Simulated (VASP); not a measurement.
# InP (I-4m2) in VASP: notebook

InP is run at these levels: PBE; tasks: single point.

Program: VASP 6.6.1. These are calculated values, not measurements. Logs are shortened: lines on timing, memory, paths and dates and some standing lists are left out, and cuts for length are marked.

### Step 1. The cell of the first run

The structure is tetragonal, space group I-4m2 (No. 119). The conventional cell has a = 4.172 Å, b = 4.172 Å, c = 6.012 Å, α = 90.00°, β = 90.00°, γ = 90.00°. In (site symmetry -4m2) has 4 P at 2.57 Å within 3.4 Å. P (site symmetry -4m2) has 4 In at 2.57 Å within 3.4 Å.

### Step 2. Single point, PBE (strained cell)

The input, INCAR:

```
SYSTEM = InP
PREC = Accurate ; ENCUT = 500
EDIFF = 1E-6 ; ISMEAR = 0
SIGMA = 0.02 ; LREAL = .FALSE.
LASPH = .TRUE. ; NELM = 120
ALGO = Normal ; ISIF = 2
LWAVE = .FALSE. ; LCHARG = .FALSE.
GGA = PE ; NBANDS = 16
GGA_COMPAT = .FALSE.
```

The input, KPOINTS:

```
regular mesh
0
G
  10 10 10
  0 0 0
```

The input, POSCAR:

```
InP
1.0
    0.0000000000      2.9497573434      3.0058212499
    2.9497573434      0.0000000000      3.0058212499
    2.9497573434      2.9497573434      0.0000000000
In P
1 1
Direct
    0.0000000000      0.0000000000      0.0000000000
    0.2500000000      0.2500000000      0.2500000000
```

Potentials or basis: VASP PAW PBE potentials, release 64 (In_d, P).

Run with:

```console
$ cat potpaw_PBE.64/In_d/POTCAR potpaw_PBE.64/P/POTCAR > POTCAR
$ mpirun -np 1 vasp_std > vasp.out
```

OUTCAR:

```text
SYSTEM = InP
   PREC = Accurate
   ENCUT = 500
   EDIFF = 1E-6
   ISMEAR = 0
   LREAL = .FALSE.
   LASPH = .TRUE.
   NELM = 120
   ISIF = 2
   GGA = PE

 ion  position               nearest neighbor table
   1  0.000  0.000  0.000-   2 2.57   2 2.57   2 2.57   2 2.57
   2  0.250  0.250  0.250-   1 2.57   1 2.57   1 2.57   1 2.57

  LATTYP: Found a body centered tetragonal cell.
 ALAT       =     4.1715868407
 C/A-ratio  =     1.4410924977

  Lattice vectors:

 A1 = (  -2.9497573434,   0.0000000000,   3.0058212499)
 A2 = (   2.9497573434,   0.0000000000,   3.0058212499)
 A3 = (   0.0000000000,   2.9497573434,  -3.0058212499)

Analysis of symmetry for initial positions (statically):
=====================================================================
 Subroutine PRICEL returns:
 Original cell was already a primitive cell.

 Routine SETGRP: Setting up the symmetry group for a
 body centered tetragonal supercell.

 Subroutine GETGRP returns: Found  8 space group operations
 (whereof  8 operations were pure point group operations)
 out of a pool of 16 trial point group operations.

The static configuration has the point symmetry D_2d.

Analysis of symmetry for dynamics (positions and initial velocities):
=====================================================================
 Subroutine PRICEL returns:
 Original cell was already a primitive cell.

 Routine SETGRP: Setting up the symmetry group for a
 body centered tetragonal supercell.

 Subroutine GETGRP returns: Found  8 space group operations
 (whereof  8 operations were pure point group operations)
 out of a pool of 16 trial point group operations.

The dynamic configuration has the point symmetry D_2d.

 Subroutine INISYM returns: Found  8 space group operations
 (whereof  8 operations are pure point group operations),
 and found     1 'primitive' translations

----------------------------------------------------------------------------------------

                                     Primitive cell

  volume of cell :      52.3077

  direct lattice vectors                    reciprocal lattice vectors
     0.000000000  2.949757343  3.005821250    -0.169505468  0.169505468  0.166343890
     2.949757343  0.000000000  3.005821250     0.169505468 -0.169505468  0.166343890
     2.949757343  2.949757343  0.000000000     0.169505468  0.169505468 -0.166343890

  length of vectors
     4.211416599  4.211416599  4.171586841     0.291778165  0.291778165  0.291778165

  position of ions in fractional coordinates (direct lattice)
     0.000000000  0.000000000  0.000000000
     0.250000000  0.250000000  0.250000000

  ion indices of the primitive-cell ions
   primitive index   ion index
                 1           1
                 2           2

----------------------------------------------------------------------------------------

 KPOINTS: regular mesh

Automatic generation of k-mesh.
 Grid dimensions read from file:
 generate k-points for:   10   10   10

 Generating k-lattice:

  Cartesian coordinates                     Fractional coordinates (reciprocal lattice)
    -0.016950547  0.016950547  0.016634389     0.100000000  0.000000000  0.000000000
     0.016950547 -0.016950547  0.016634389     0.000000000  0.100000000  0.000000000
     0.016950547  0.016950547 -0.016634389     0.000000000  0.000000000  0.100000000

  Length of vectors
     0.029177816  0.029177816  0.029177816

  Shift w.r.t. Gamma in fractional coordinates (k-lattice)
     0.000000000  0.000000000  0.000000000

 Subroutine IBZKPT returns following result:
 ===========================================

 Found    102 irreducible k-points:

 Following reciprocal coordinates:
            Coordinates               Weight
  0.000000  0.000000  0.000000      1.000000
  0.100000  0.000000  0.000000      8.000000
  0.200000  0.000000  0.000000      8.000000
  0.300000  0.000000  0.000000      8.000000
  0.400000  0.000000  0.000000      8.000000
  0.500000  0.000000  0.000000      4.000000
[... 16 lines left out ...]
  0.300000  0.300000  0.000000      2.000000
  0.400000  0.300000  0.000000      8.000000
 [... further k-points ...]
   k-points           NKPTS =    102   k-points in BZ     NKDIM =    102   number of bands    NBANDS=     16
   number of dos      NEDOS =    301   number of ions     NIONS =      2
   total plane-waves  NPLWV =  30720
   dimension x,y,z NGX =    32 NGY =   32 NGZ =   30
   dimension x,y,z NGXF=    64 NGYF=   64 NGZF=   60
   ions per type =               1   1
   NGX,Y,Z   is equivalent  to a cutoff of  12.63, 12.63, 11.96 a.u.
   NGXF,Y,Z  is equivalent  to a cutoff of  25.26, 25.26, 23.91 a.u.
 SYSTEM =  InP
   PREC   = accura    normal or accurate (medium, high low for compatibility)
   ISTART =      0    job   : 0-new  1-cont  2-samecut
   ICHARG =      2    charge: 1-file 2-atom 10-const
   ISPIN  =      1    spin polarized calculation?
   LNONCOLLINEAR =      F non collinear calculations
   LSORBIT =      F    spin-orbit coupling
   LASPH  =      T    aspherical Exc in radial PAW
   ENCUT  =  500.0 eV  36.75 Ry    6.06 a.u.   7.68  7.68  7.61*2*pi/ulx,y,z
   NELM   =    120;   NELMIN=  2; NELMDL= -5     # of ELM steps
   EDIFF  = 0.1E-05   stopping-criterion for ELM
   LREAL  =      F    real-space projection
   EDIFFG = 0.1E-04   stopping-criterion for IOM
   NSW    =      0    number of steps for IOM
   IBRION =     -1    ionic relax: 0-MD 1-quasi-New 2-CG
   NFREE  =      0    steps in history (QN), initial steepest desc. (CG)
   ISIF   =      2    stress and relaxation
   ISYM   =      2    0-nonsym 1-usesym 2-fastsym
   POTIM  = 0.5000    time-step for ionic-motion
   TEBEG  =    0.0;   TEEND  =   0.0 temperature during run
   PSTRESS=    0.0 pullay stress
   NELECT =      18.0000    total number of electrons
   NUPDOWN=      -1.0000    fix difference up-down
   EMIN   =  10.00;   EMAX   =-10.00  energy-range for DOS
   EFERMI =   0.00;   METHOD = LEGACY
   ISMEAR =     0;   SIGMA  =   0.02  broadening in eV -4-tet -1-fermi 0-gaus
   EFERMI_NEDOS =   21; number of points for ismear=-14 and -15
   IALGO  =     38    algorithm
   IMIX   =      4    mixing-type and parameters
     AMIX     =   0.40;   BMIX     =  1.00
     AMIX_MAG =   1.60;   BMIX_MAG =  1.00
  volume/ion in A,a.u.               =      26.15       176.49
  Fermi-wavevector in a.u.,A,eV,Ry     =   1.147212  2.167917 17.906571  1.316096
  Thomas-Fermi vector in A             =   2.283893
   LORBIT       =      0    0 simple, 1 ext, 2 COOP (PROOUT), +10 PAW based schemes
   GGA     = PE    functional components
   LHFCALC =     F    Hartree Fock is set to
   AEXX    =    0.0000 exact exchange contribution
   IVDW    =     0    specifies the selected vdW correction
   LEPSILON=     F    determine dielectric tensor
   LRPA    =     F    only Hartree local field effects (RPA)
 non-spin polarized calculation
 Gauss-broadening in eV      SIGMA  =   0.02
  energy-cutoff  :      500.00
  volume of cell :       52.31
 maximum number of plane-waves:      1355
   NGX = 15   NGY = 15   NGZ = 15

 number of electron      17.9999997 magnetization

 Free energy of the ion-electron system (eV)
  ---------------------------------------------------
  ext. energy  EPLUGINS =         0.00000000
  ---------------------------------------------------
  free energy    TOTEN  =        -8.40513101 eV

  energy without entropy =       -8.40513101  energy(sigma->0) =       -8.40513101

 E-fermi :   4.9435     XC(G=0):  -9.1144

 val. band max:        4.8049676847   @ k =   0.0000   0.0000   0.0000
 cond. band min:       5.2759580023   @ k =   0.0000   0.0000   0.0000
 fundamental gap:      0.4709903176
 Fermi energy:         4.9434970036

 k-point     1 :       0.0000    0.0000    0.0000
  band No.  band energies     occupation
      1      -9.3434      2.00000
      2      -9.3351      2.00000
      3      -9.3351      2.00000
      4      -9.2058      2.00000
      5      -9.2029      2.00000
      6      -6.4841      2.00000
[... 8 lines left out ...]
     15      14.0188      0.00000
     16      14.3063      0.00000

 k-point     2 :       0.1000    0.0000    0.0000
  band No.  band energies     occupation
      1      -9.3493      2.00000
      2      -9.3353      2.00000
      3      -9.3309      2.00000
      4      -9.2060      2.00000
      5      -9.2027      2.00000
      6      -6.3762      2.00000
[... 8 lines left out ...]
     15      13.7596      0.00000
     16      13.8117      0.00000

 k-point     3 :       0.2000    0.0000    0.0000
  band No.  band energies     occupation
      1      -9.3750      2.00000
      2      -9.3256      2.00000
      3      -9.3206      2.00000
      4      -9.2055      2.00000
      5      -9.2012      2.00000
      6      -6.0664      2.00000
[... 8 lines left out ...]
     15      13.3607      0.00000
     16      14.0731      0.00000

 k-point     4 :       0.3000    0.0000    0.0000
  band No.  band energies     occupation
      1      -9.4062      2.00000
      2      -9.3149      2.00000
      3      -9.3099      2.00000
      4      -9.2028      2.00000
      5      -9.1970      2.00000
      6      -5.6048      2.00000
[... 8 lines left out ...]
     15      13.5775      0.00000
     16      13.7094      0.00000
[... 324 lines left out ...]
 k-point    22 :      -0.2000    0.2000    0.0000
  band No.  band energies     occupation
      1      -9.4154      2.00000
      2      -9.3066      2.00000
      3      -9.3031      2.00000
      4      -9.2112      2.00000
      5      -9.1940      2.00000
      6      -5.4400      2.00000
[... 8 lines left out ...]
     15      14.9563      0.00000
     16      15.8360      0.00000

 k-point    23 :       0.3000    0.3000    0.0000
  band No.  band energies     occupation
      1      -9.4521      2.00000
      2      -9.2775      2.00000
      3      -9.2774      2.00000
      4      -9.2275      2.00000
      5      -9.1872      2.00000
      6      -5.3324      2.00000
[... 8 lines left out ...]
     15      15.0162      0.00000
     16      17.4230      0.00000

 k-point    24 :       0.4000    0.3000    0.0000
  band No.  band energies     occupation
      1      -9.4686      2.00000
      2      -9.2701      2.00000
      3      -9.2667      2.00000
      4      -9.2301      2.00000
      5      -9.1844      2.00000
      6      -4.9478      2.00000
[... 8 lines left out ...]
     15      15.3752      0.00000
     16      17.2606      0.00000

 [... further k-points ...]

------------------------ aborting loop because EDIFF is reached ----------------------------------------

  FORCE on cell =-STRESS in cart. coord.  units (eV):
  Direction    XX          YY          ZZ          XY          YZ          ZX
  --------------------------------------------------------------------------------------
  -------------------------------------------------------------------------------------
  Total        0.2981754      0.2981754      0.0368599      0.0000000      0.0000000      0.0000000
  in kB        9.1330688      9.1330688      1.1290121      0.0000000      0.0000000      0.0000000
  external PRESSURE =       6.4650499 kB  Pullay stress =       0.0000000 kB

 VOLUME and BASIS-vectors are now :
 -----------------------------------------------------------------------------
  energy-cutoff  :      500.00
  volume of cell :       52.31
      direct lattice vectors                 reciprocal lattice vectors
     0.000000000  2.949757343  3.005821250    -0.169505468  0.169505468  0.166343890
     2.949757343  0.000000000  3.005821250     0.169505468 -0.169505468  0.166343890
     2.949757343  2.949757343  0.000000000     0.169505468  0.169505468 -0.166343890

 POSITION                                       TOTAL-FORCE (eV/Angst)
 -----------------------------------------------------------------------------------
      0.00000      0.00000      0.00000         0.000000      0.000000     -0.000000
      1.47488      1.47488      1.50291        -0.000000     -0.000000      0.000000
 -----------------------------------------------------------------------------------
    total drift:                               -0.000000     -0.000000      0.000007

  FREE ENERGIE OF THE ION-ELECTRON SYSTEM (eV)
  ---------------------------------------------------
  free  energy   TOTEN  =        -8.4051310064 eV

  energy  without entropy=       -8.4051310064  energy(sigma->0) =       -8.40513101
```

Wall time 40 s (1 thread of Intel Xeon (Emerald Rapids), shared host); peak memory 0.23 GiB.

Results:

```
Free energy            : -8.4051 eV
Pressure               : 0.6 GPa
Band gap on the k mesh : 0.47 eV
```

Stress tensor (GPa, compression positive):
```
0.91 0.00 0.00
0.00 0.91 0.00
0.00 0.00 0.11
```

Caveat: the cell differs from its parent crystal (strained cell); semilocal functionals underestimate gaps, and a narrow one can read as zero; spin-orbit coupling is left out, which moves the levels of the heavy elements.

### Step 3. Single point, PBE (strained cell)

The input, INCAR:

```
ALGO     = Normal         # electronic algorithm
EDIFF    = 1E-6           # SCF threshold, eV
ENCUT    = 500            # plane-wave cutoff, eV
GGA      = PE             # functional
GGA_COMPAT= F            
ISIF     = 2              # what is computed and relaxed
ISMEAR   = 0              # smearing method
LASPH    = T              # aspherical terms in the spheres
LCHARG   = F              # write CHGCAR
LREAL    = F              # projectors in reciprocal space
LWAVE    = F              # write WAVECAR
NBANDS   = 16             # bands
NELM     = 120            # most SCF steps
PREC     = Accurate       # precision mode
SIGMA    = 0.02           # smearing width, eV
```

The input, KPOINTS:

```
k-points
0
Gamma
  10 10 10
```

The input, POSCAR:

```
InP
1.0
    0.0000000000      2.9497573434      3.0110178184
    2.9497573434      0.0000000000      3.0110178184
    2.9497573434      2.9497573434      0.0000000000
In P
1 1
Direct
    0.0000000000      0.0000000000      0.0000000000
    0.2500000000      0.2500000000      0.2500000000
```

Potentials or basis: VASP PAW PBE potentials, release 64 (In_d, P).

Run with:

```console
$ cat potpaw_PBE.64/In_d/POTCAR potpaw_PBE.64/P/POTCAR > POTCAR
$ mpirun -np 1 vasp_std > vasp.out
```

Wall time 41 s (1 thread of Intel Xeon (Emerald Rapids), shared host); peak memory 0.23 GiB.

It converged, with:

| Item | Value |
| --- | --- |
| Free energy | -8.4052 eV |
| Pressure | 0.5 GPa |
| Band gap on the k mesh | 0.46 eV |

Stress tensor (GPa, compression positive):
```
 0.83  0.00  0.00
 0.00  0.83  0.00
 0.00  0.00 -0.05
```

Levels at points of the mesh, in eV from the valence-band top:
| k point | band 6 | band 7 | band 8 | band 9 | band 10 | band 11 | band 12 | band 13 |
| --- | --- | --- | --- | --- | --- | --- | --- | --- |
| (0.00, 0.00, 0.00) | -11.28 | -0.10 | 0.00 | 0.00 | 0.46 | 4.05 | 4.05 | 4.08 |
| (0.50, 0.00, 0.00) | -9.69 | -5.55 | -1.01 | -0.88 | 1.37 | 4.71 | 4.84 | 6.99 |
| (0.50, 0.50, 0.00) | -9.12 | -5.69 | -2.14 | -2.14 | 1.87 | 2.35 | 8.80 | 9.30 |
| (0.50, 0.00, 0.50) | -9.06 | -5.57 | -2.26 | -2.25 | 1.76 | 2.17 | 8.99 | 9.21 |

Caveat: the cell differs from its parent crystal (strained cell); semilocal functionals underestimate gaps, and a narrow one can read as zero; spin-orbit coupling is left out, which moves the levels of the heavy elements.

(Continued in part 2 of 2.)
